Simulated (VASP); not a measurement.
# RaF2 in VASP: a series of runs

RaF2 is run at these levels: PBE; tasks: single point.

All numbers are computed with VASP 6.6.1; they aren't measurements. Logs are shortened: lines on timing, memory, paths and dates and some standing lists are left out, and cuts for length are marked.

**1. The cell of the first run**

Symmetry: Fm-3m, No. 225, cubic system. Conventional cell: a = 6.368 Å, b = 6.368 Å, c = 6.368 Å, α = 90.00°, β = 90.00°, γ = 90.00°. Ra (site symmetry m-3m) has 8 F at 2.76 Å within 3.6 Å. F (site symmetry -43m) has 4 Ra at 2.76 Å and 6 F at 3.18 Å within 3.6 Å.

**2. Single point, PBE**

Input file INCAR:

```
ALGO = Normal
EDIFF = 1E-6
ENCUT = 600
GGA = PE
GGA_COMPAT = F
ISIF = 2
ISMEAR = 0
LASPH = T
LCHARG = F
LREAL = F
LWAVE = F
NBANDS = 19
NELM = 120
PREC = Accurate
SIGMA = 0.01
```

Input file KPOINTS:

```
k-points
0
Gamma
  4 4 4
```

Input file POSCAR:

```
RaF2
1.0
    0.0000000000      3.1840000000      3.1840000000
    3.1840000000      0.0000000000      3.1840000000
    3.1840000000      3.1840000000      0.0000000000
Ra F
1 2
Direct
    0.0000000000      0.0000000000      0.0000000000
    0.2500000000      0.2500000000      0.2500000000
    0.7500000000      0.7500000000      0.7500000000
```

Potentials or basis: VASP PAW PBE potentials, release 64 (Ra_sv, F).

Launch:

```bash
$ cat potpaw_PBE.64/Ra_sv/POTCAR potpaw_PBE.64/F/POTCAR > POTCAR
$ mpirun -np 1 vasp_std > vasp.out
```

OUTCAR:

```text
EDIFF = 1E-6
   ENCUT = 600
   GGA = PE
   ISIF = 2
   ISMEAR = 0
   LASPH = T
   LREAL = F
   NELM = 120
   PREC = Accurate

 ion  position               nearest neighbor table
   1  0.000  0.000  0.000-   3 2.76   3 2.76   3 2.76   2 2.76   2 2.76   2 2.76   3 2.76   2 2.76

   2  0.250  0.250  0.250-   1 2.76   1 2.76   1 2.76   1 2.76
   3  0.750  0.750  0.750-   1 2.76   1 2.76   1 2.76   1 2.76

  LATTYP: Found a face centered cubic cell.
 ALAT       =     6.3680000000

  Lattice vectors:

 A1 = (   0.0000000000,   3.1840000000,   3.1840000000)
 A2 = (   3.1840000000,   0.0000000000,   3.1840000000)
 A3 = (   3.1840000000,   3.1840000000,   0.0000000000)

Analysis of symmetry for initial positions (statically):
=====================================================================
 Subroutine PRICEL returns:
 Original cell was already a primitive cell.

 Routine SETGRP: Setting up the symmetry group for a
 face centered cubic supercell.

 Subroutine GETGRP returns: Found 48 space group operations
 (whereof 48 operations were pure point group operations)
 out of a pool of 48 trial point group operations.

The static configuration has the point symmetry O_h .

Analysis of symmetry for dynamics (positions and initial velocities):
=====================================================================
 Subroutine PRICEL returns:
 Original cell was already a primitive cell.

 Routine SETGRP: Setting up the symmetry group for a
 face centered cubic supercell.

 Subroutine GETGRP returns: Found 48 space group operations
 (whereof 48 operations were pure point group operations)
 out of a pool of 48 trial point group operations.

The dynamic configuration has the point symmetry O_h .

 Subroutine INISYM returns: Found 48 space group operations
 (whereof 48 operations are pure point group operations),
 and found     1 'primitive' translations

----------------------------------------------------------------------------------------

                                     Primitive cell

  volume of cell :      64.5579

  direct lattice vectors                    reciprocal lattice vectors
     0.000000000  3.184000000  3.184000000    -0.157035176  0.157035176  0.157035176
     3.184000000  0.000000000  3.184000000     0.157035176 -0.157035176  0.157035176
     3.184000000  3.184000000  0.000000000     0.157035176  0.157035176 -0.157035176

  length of vectors
     4.502855983  4.502855983  4.502855983     0.271992903  0.271992903  0.271992903

  position of ions in fractional coordinates (direct lattice)
     0.000000000  0.000000000  0.000000000
     0.250000000  0.250000000  0.250000000
     0.750000000  0.750000000  0.750000000

  ion indices of the primitive-cell ions
   primitive index   ion index
                 1           1
                 2           2
                 3           3

----------------------------------------------------------------------------------------

 KPOINTS: k-points

Automatic generation of k-mesh.
 Grid dimensions read from file:
 generate k-points for:    4    4    4

 Generating k-lattice:

  Cartesian coordinates                     Fractional coordinates (reciprocal lattice)
    -0.039258794  0.039258794  0.039258794     0.250000000  0.000000000  0.000000000
     0.039258794 -0.039258794  0.039258794     0.000000000  0.250000000  0.000000000
     0.039258794  0.039258794 -0.039258794     0.000000000  0.000000000  0.250000000

  Length of vectors
     0.067998226  0.067998226  0.067998226

  Shift w.r.t. Gamma in fractional coordinates (k-lattice)
     0.000000000  0.000000000  0.000000000

 Subroutine IBZKPT returns following result:
 ===========================================

 Found      8 irreducible k-points:

 Following reciprocal coordinates:
            Coordinates               Weight
  0.000000  0.000000  0.000000      1.000000
  0.250000  0.000000  0.000000      8.000000
  0.500000  0.000000  0.000000      4.000000
  0.250000  0.250000  0.000000      6.000000
  0.500000  0.250000  0.000000     24.000000
 -0.250000  0.250000  0.000000     12.000000
  0.500000  0.500000  0.000000      3.000000
 -0.250000  0.500000  0.250000      6.000000
   k-points           NKPTS =      8   k-points in BZ     NKDIM =      8   number of bands    NBANDS=     19
   number of dos      NEDOS =    301   number of ions     NIONS =      3
   total plane-waves  NPLWV =  46656
   dimension x,y,z NGX =    36 NGY =   36 NGZ =   36
   dimension x,y,z NGXF=    72 NGYF=   72 NGZF=   72
   ions per type =               1   2
   NGX,Y,Z   is equivalent  to a cutoff of  13.29, 13.29, 13.29 a.u.
   NGXF,Y,Z  is equivalent  to a cutoff of  26.58, 26.58, 26.58 a.u.
 SYSTEM =  unknown system
   PREC   = accura    normal or accurate (medium, high low for compatibility)
   ISTART =      0    job   : 0-new  1-cont  2-samecut
   ICHARG =      2    charge: 1-file 2-atom 10-const
   ISPIN  =      1    spin polarized calculation?
   LNONCOLLINEAR =      F non collinear calculations
   LSORBIT =      F    spin-orbit coupling
   LASPH  =      T    aspherical Exc in radial PAW
   ENCUT  =  600.0 eV  44.10 Ry    6.64 a.u.   8.99  8.99  8.99*2*pi/ulx,y,z
   NELM   =    120;   NELMIN=  2; NELMDL= -5     # of ELM steps
   EDIFF  = 0.1E-05   stopping-criterion for ELM
   LREAL  =      F    real-space projection
   EDIFFG = 0.1E-04   stopping-criterion for IOM
   NSW    =      0    number of steps for IOM
   IBRION =     -1    ionic relax: 0-MD 1-quasi-New 2-CG
   NFREE  =      0    steps in history (QN), initial steepest desc. (CG)
   ISIF   =      2    stress and relaxation
   ISYM   =      2    0-nonsym 1-usesym 2-fastsym
   POTIM  = 0.5000    time-step for ionic-motion
   TEBEG  =    0.0;   TEEND  =   0.0 temperature during run
   PSTRESS=    0.0 pullay stress
   NELECT =      24.0000    total number of electrons
   NUPDOWN=      -1.0000    fix difference up-down
   EMIN   =  10.00;   EMAX   =-10.00  energy-range for DOS
   EFERMI =   0.00;   METHOD = LEGACY
   ISMEAR =     0;   SIGMA  =   0.01  broadening in eV -4-tet -1-fermi 0-gaus
   EFERMI_NEDOS =   21; number of points for ismear=-14 and -15
   IALGO  =     38    algorithm
   IMIX   =      4    mixing-type and parameters
     AMIX     =   0.40;   BMIX     =  1.00
     AMIX_MAG =   1.60;   BMIX_MAG =  1.00
  volume/ion in A,a.u.               =      21.52       145.22
  Fermi-wavevector in a.u.,A,eV,Ry     =   1.177142  2.224476 18.853093  1.385663
  Thomas-Fermi vector in A             =   2.313494
   LORBIT       =      0    0 simple, 1 ext, 2 COOP (PROOUT), +10 PAW based schemes
   GGA     = PE    functional components
   LHFCALC =     F    Hartree Fock is set to
   AEXX    =    0.0000 exact exchange contribution
   IVDW    =     0    specifies the selected vdW correction
   LEPSILON=     F    determine dielectric tensor
   LRPA    =     F    only Hartree local field effects (RPA)
 non-spin polarized calculation
 Gauss-broadening in eV      SIGMA  =   0.01
  energy-cutoff  :      600.00
  volume of cell :       64.56
 maximum number of plane-waves:      2180
   NGX = 17   NGY = 17   NGZ = 17

 number of electron      24.0000007 magnetization

 Free energy of the ion-electron system (eV)
  ---------------------------------------------------
  ext. energy  EPLUGINS =         0.00000000
  ---------------------------------------------------
  free energy    TOTEN  =       -16.32632606 eV

  energy without entropy =      -16.32632606  energy(sigma->0) =      -16.32632606

 E-fermi :  -0.8898     XC(G=0):  -8.7639

 val. band max:       -0.9833099235   @ k =  -0.2500   0.2500   0.0000
 cond. band min:       5.0729512404   @ k =   0.0000   0.0000   0.0000
 fundamental gap:      6.0562611639
 Fermi energy:        -0.8898142730

 k-point     1 :       0.0000    0.0000    0.0000
  band No.  band energies     occupation
      1     -25.7881      2.00000
      2     -20.0481      2.00000
      3     -19.9884      2.00000
      4      -7.3446      2.00000
      5      -7.3446      2.00000
      6      -7.3446      2.00000
      7      -2.4305      2.00000
      8      -2.4305      2.00000
      9      -2.4305      2.00000
     10      -1.1502      2.00000
     11      -1.1502      2.00000
     12      -1.1502      2.00000
     13       5.0730      0.00000
     14       8.8202      0.00000
     15       8.8202      0.00000
     16      10.9325      0.00000
     17      10.9325      0.00000
     18      10.9325      0.00000
     19      11.9793      0.00000

 k-point     2 :       0.2500    0.0000    0.0000
  band No.  band energies     occupation
      1     -25.7362      2.00000
      2     -20.1148      2.00000
      3     -20.0301      2.00000
      4      -7.5216      2.00000
      5      -7.4594      2.00000
      6      -7.4594      2.00000
      7      -2.2259      2.00000
      8      -2.2259      2.00000
      9      -1.8702      2.00000
     10      -1.4923      2.00000
     11      -1.1565      2.00000
     12      -1.1565      2.00000
     13       6.3944      0.00000
     14       8.6603      0.00000
     15       8.6603      0.00000
     16      10.0276      0.00000
     17      11.0678      0.00000
     18      11.0678      0.00000
     19      11.1818      0.00000

 k-point     3 :       0.5000    0.0000    0.0000
  band No.  band energies     occupation
      1     -25.6828      2.00000
      2     -20.1796      2.00000
      3     -20.0758      2.00000
      4      -7.6688      2.00000
      5      -7.5655      2.00000
      6      -7.5655      2.00000
      7      -2.0694      2.00000
      8      -2.0694      2.00000
      9      -1.7694      2.00000
     10      -1.2732      2.00000
     11      -1.1154      2.00000
     12      -1.1154      2.00000
     13       8.0092      0.00000
     14       8.3004      0.00000
     15       8.6119      0.00000
     16       8.6119      0.00000
     17      11.5237      0.00000
     18      11.5237      0.00000
     19      12.2294      0.00000

 k-point     4 :       0.2500    0.2500    0.0000
  band No.  band energies     occupation
      1     -25.7188      2.00000
      2     -20.1428      2.00000
      3     -20.0374      2.00000
      4      -7.6296      2.00000
      5      -7.6296      2.00000
      6      -7.3035      2.00000
      7      -1.9915      2.00000
      8      -1.9915      2.00000
      9      -1.9138      2.00000
     10      -1.9025      2.00000
     11      -1.0521      2.00000
     12      -1.0521      2.00000
     13       6.6390      0.00000
     14       8.1624      0.00000
     15       9.4221      0.00000
     16       9.5969      0.00000
     17      11.2686      0.00000
     18      11.2686      0.00000
     19      12.1231      0.00000

 k-point     5 :       0.5000    0.2500    0.0000
  band No.  band energies     occupation
      1     -25.6652      2.00000
      2     -20.1861      2.00000
      3     -20.1046      2.00000
      4      -7.7695      2.00000
      5      -7.7295      2.00000
      6      -7.4223      2.00000
      7      -2.1716      2.00000
      8      -1.7567      2.00000
      9      -1.6760      2.00000
     10      -1.3501      2.00000
     11      -1.1033      2.00000
     12      -1.1029      2.00000
     13       6.7925      0.00000
     14       8.7861      0.00000
     15       9.2739      0.00000
     16       9.6140      0.00000
     17      11.2749      0.00000
     18      11.5696      0.00000
     19      12.1814      0.00000

 k-point     6 :      -0.2500    0.2500    0.0000
  band No.  band energies     occupation
      1     -25.6831      2.00000
      2     -20.1534      2.00000
      3     -20.1013      2.00000
      4      -7.6567      2.00000
      5      -7.5874      2.00000
      6      -7.5697      2.00000
      7      -1.9525      2.00000
      8      -1.9269      2.00000
      9      -1.7464      2.00000
     10      -1.5578      2.00000
     11      -1.2394      2.00000
     12      -0.9833      2.00000
     13       7.1342      0.00000
     14       8.5677      0.00000
     15       8.5949      0.00000
     16       9.7107      0.00000
     17      11.0301      0.00000
     18      11.6134      0.00000
     19      12.0591      0.00000

 k-point     7 :       0.5000    0.5000    0.0000
  band No.  band energies     occupation
      1     -25.6471      2.00000
      2     -20.2396      2.00000
      3     -20.0857      2.00000
      4      -7.8797      2.00000
      5      -7.8797      2.00000
      6      -7.2464      2.00000
      7      -2.5281      2.00000
      8      -1.4294      2.00000
      9      -1.4294      2.00000
     10      -1.2935      2.00000
     11      -1.1190      2.00000
     12      -1.1190      2.00000
     13       6.2780      0.00000
     14       8.3876      0.00000
     15      10.6588      0.00000
     16      11.6741      0.00000
     17      11.6958      0.00000
     18      11.6958      0.00000
     19      11.9189      0.00000

 k-point     8 :      -0.2500    0.5000    0.2500
  band No.  band energies     occupation
      1     -25.6472      2.00000
      2     -20.1638      2.00000
      3     -20.1638      2.00000
      4      -7.9045      2.00000
      5      -7.5675      2.00000
      6      -7.5675      2.00000
      7      -2.2827      2.00000
      8      -1.3838      2.00000
      9      -1.3405      2.00000
     10      -1.3341      2.00000
     11      -1.2805      2.00000
     12      -1.2805      2.00000
     13       6.5337      0.00000
     14       9.2550      0.00000
     15       9.3629      0.00000
     16       9.3629      0.00000
     17      11.9181      0.00000
     18      11.9181      0.00000
     19      12.1966      0.00000

------------------------ aborting loop because EDIFF is reached ----------------------------------------

  FORCE on cell =-STRESS in cart. coord.  units (eV):
  Direction    XX          YY          ZZ          XY          YZ          ZX
  --------------------------------------------------------------------------------------
  -------------------------------------------------------------------------------------
  Total        0.6999729      0.6999729      0.6999729      0.0000000     -0.0000000     -0.0000000
  in kB       17.3717117     17.3717117     17.3717117      0.0000000     -0.0000000     -0.0000000
  external PRESSURE =      17.3717117 kB  Pullay stress =       0.0000000 kB

 VOLUME and BASIS-vectors are now :
 -----------------------------------------------------------------------------
  energy-cutoff  :      600.00
  volume of cell :       64.56
      direct lattice vectors                 reciprocal lattice vectors
     0.000000000  3.184000000  3.184000000    -0.157035176  0.157035176  0.157035176
     3.184000000  0.000000000  3.184000000     0.157035176 -0.157035176  0.157035176
     3.184000000  3.184000000  0.000000000     0.157035176  0.157035176 -0.157035176

 POSITION                                       TOTAL-FORCE (eV/Angst)
 -----------------------------------------------------------------------------------
      0.00000      0.00000      0.00000         0.000000      0.000000      0.000000
      1.59200      1.59200      1.59200         0.000000      0.000000      0.000000
      4.77600      4.77600      4.77600        -0.000000     -0.000000     -0.000000
 -----------------------------------------------------------------------------------
    total drift:                                0.000000      0.000000      0.000000

  FREE ENERGIE OF THE ION-ELECTRON SYSTEM (eV)
  ---------------------------------------------------
  free  energy   TOTEN  =       -16.3263260581 eV

  energy  without entropy=      -16.3263260581  energy(sigma->0) =      -16.32632606
```

Wall time 41 s (1 thread of Intel Xeon 8259CL, shared host); peak memory 0.22 GiB.

What came out:

- Free energy: -16.3263 eV
- Pressure: 1.7 GPa
- Band gap on the k mesh: 6.06 eV (least direct gap 6.22 eV)

Levels at points of the mesh, in eV from the valence-band top:
| k point | band 8 | band 9 | band 10 | band 11 | band 12 | band 13 | band 14 | band 15 | band 16 | band 17 |
| --- | --- | --- | --- | --- | --- | --- | --- | --- | --- | --- |
| (0.00, 0.00, 0.00) | -1.45 | -1.45 | -0.17 | -0.17 | -0.17 | 6.06 | 9.80 | 9.80 | 11.92 | 11.92 |
| (0.50, 0.00, 0.00) | -1.09 | -0.79 | -0.29 | -0.13 | -0.13 | 8.99 | 9.28 | 9.60 | 9.60 | 12.51 |
| (0.50, 0.50, 0.00) | -0.45 | -0.45 | -0.31 | -0.14 | -0.14 | 7.26 | 9.37 | 11.64 | 12.66 | 12.68 |

Caveat: the k points lie up to 0.43 Å⁻¹ apart; spin-orbit coupling is left out, which moves the levels of the heavy elements. A k mesh can miss the band edges.

**3. Single point, PBE**

Input file INCAR:

```
PREC     = Accurate       # precision mode
ENCUT    = 600            # plane-wave cutoff, eV
EDIFF    = 1E-6           # SCF threshold, eV
ISMEAR   = 0              # smearing method
SIGMA    = 0.01           # smearing width, eV
LREAL    = False          # projectors in reciprocal space
LASPH    = True           # aspherical terms in the spheres
NELM     = 120            # most SCF steps
ALGO     = Normal         # electronic algorithm
ISIF     = 2              # what is computed and relaxed
LWAVE    = False          # write WAVECAR
LCHARG   = False          # write CHGCAR
GGA      = PE             # functional
NBANDS   = 19             # bands
GGA_COMPAT= False
```

Input file KPOINTS:

```
Automatic mesh
0
Gamma
  4 4 4
```

POSCAR: that of step 2 with these lines changed.

```diff
@@ -9,3 +9,3 @@
     0.0000000000      0.0000000000      0.0000000000
-    0.2500000000      0.2500000000      0.2500000000
+    0.2468592965      0.2531407035      0.2531407035
     0.7500000000      0.7500000000      0.7500000000
```

Potentials or basis: VASP PAW PBE potentials, release 64 (Ra_sv, F).

Launch:

```bash
$ cat potpaw_PBE.64/Ra_sv/POTCAR potpaw_PBE.64/F/POTCAR > POTCAR
$ mpirun -np 1 vasp_std > vasp.out
```

Run time: 55 s. Hardware: 1 thread of Intel Xeon 8259CL, shared host; peak memory 0.22 GiB.

It converged, with:

```yaml
Free_energy: -16.3258 eV
Pressure: 1.7 GPa
Largest_force: 0.055 eV/Å
Band_gap_on_the_k_mesh: 6.05 eV (least direct gap 6.21 eV)
```

Forces in eV/Å, atoms in the order of the input:
```
Ra   0.035  0.000  0.000
F   -0.055  0.000  0.000
F    0.020  0.000  0.000
```

Stress tensor (GPa, compression positive):
```
 1.74  0.00  0.00
 0.00  1.74 -0.14
 0.00 -0.14  1.74
```

Levels at points of the mesh, in eV from the valence-band top:
| k point | band 8 | band 9 | band 10 | band 11 | band 12 | band 13 | band 14 | band 15 | band 16 | band 17 |
| --- | --- | --- | --- | --- | --- | --- | --- | --- | --- | --- |
| (0.00, 0.00, 0.00) | -1.45 | -1.44 | -0.18 | -0.17 | -0.15 | 6.05 | 9.80 | 9.80 | 11.89 | 11.92 |
| (0.50, 0.00, 0.00) | -1.09 | -0.78 | -0.29 | -0.13 | -0.12 | 9.01 | 9.29 | 9.58 | 9.62 | 12.51 |
| (0.00, 0.50, 0.00) | -1.07 | -0.79 | -0.29 | -0.15 | -0.14 | 8.97 | 9.27 | 9.57 | 9.61 | 12.47 |
| (0.50, 0.50, 0.00) | -0.45 | -0.45 | -0.31 | -0.14 | -0.14 | 7.26 | 9.37 | 11.64 | 12.64 | 12.68 |
| (0.00, 0.50, 0.50) | -0.46 | -0.44 | -0.31 | -0.15 | -0.12 | 7.26 | 9.37 | 11.64 | 12.65 | 12.66 |

Caveat: the k points lie up to 0.43 Å⁻¹ apart; spin-orbit coupling is left out, which moves the levels of the heavy elements. A hybrid or GW would open this gap; PBE tends to underestimate it.
